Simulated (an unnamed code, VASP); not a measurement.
**ZnO5: VASP beside the unnamed code**

```
Zn O
1.0
     3.29958    0.00000    0.00000
    -1.64979    2.85752    0.00000
     0.00000    0.00000   12.43839
Zn O
1 5
Direct
  0.00000 0.00000 0.01406
  0.66667 0.33333 0.28507
  0.66667 0.33333 0.38307
  0.00000 0.00000 0.61797
  0.00000 0.00000 0.71594
  0.33333 0.66667 0.01389
```

Alike in both runs: task single point; functional r2SCAN; k mesh 12 × 12 × 4; occupations gaussian, width 0.01 eV; no spin polarisation.

|  | VASP | unnamed code |
| --- | --- | --- |
| version | VASP 6.6.1 | unnamed code |
| potentials or method | VASP PAW PBE potentials, release 64 (Zn, O) | scalar-relativistic, plane waves, PAW |
| plane-wave cutoff (eV) | 520 | 500 |
| valence electrons in the cell | 42 | 42 |

|  | VASP | unnamed code | unnamed code less VASP |
| --- | --- | --- | --- |
| gap on the k mesh at the Fermi level (eV) | none | none | - |
| pressure (GPa) | -3.5 | -5.0 | -1.48 |
| traceless stress, the component that is largest in VASP (GPa) | 4.56 | 1.86 | -2.696 |
| rms of the force components (eV/Å) | 0.277 | 0.347 | +0.0696 |

VASP's potentials were made for PBE, not for r2SCAN. Atom by atom the forces differ by 0.623 eV/Å (rms over components). A gap of «none» marks a metal or a gap that the smearing closes. One of these differences is far larger than is usual between the two programs; its cause wasn't traced.

Noted on VASP's run: the standard files for N, O and F lose accuracy on very short bonds.

How long it took:

|  | VASP | unnamed code |
| --- | --- | --- |
| wall time | not given | 290 s |
| run on | 1 core | 1 thread |
| processor | Intel Xeon 8259CL | Intel Xeon Platinum 8488C (Sapphire Rapids) |
| launch command | `mpirun -np 1 vasp_std > vasp.out` | `dft run input.yaml --threads 1 --pin off --max-ram 2560MiB --backend cpu --events-out ev --progress --plain --runs-dir out` |

Each run was timed once on a shared host, so it is rough. A run may also have computed things that aren't shown. The unnamed code was a development build. These times show the scale of the cost.
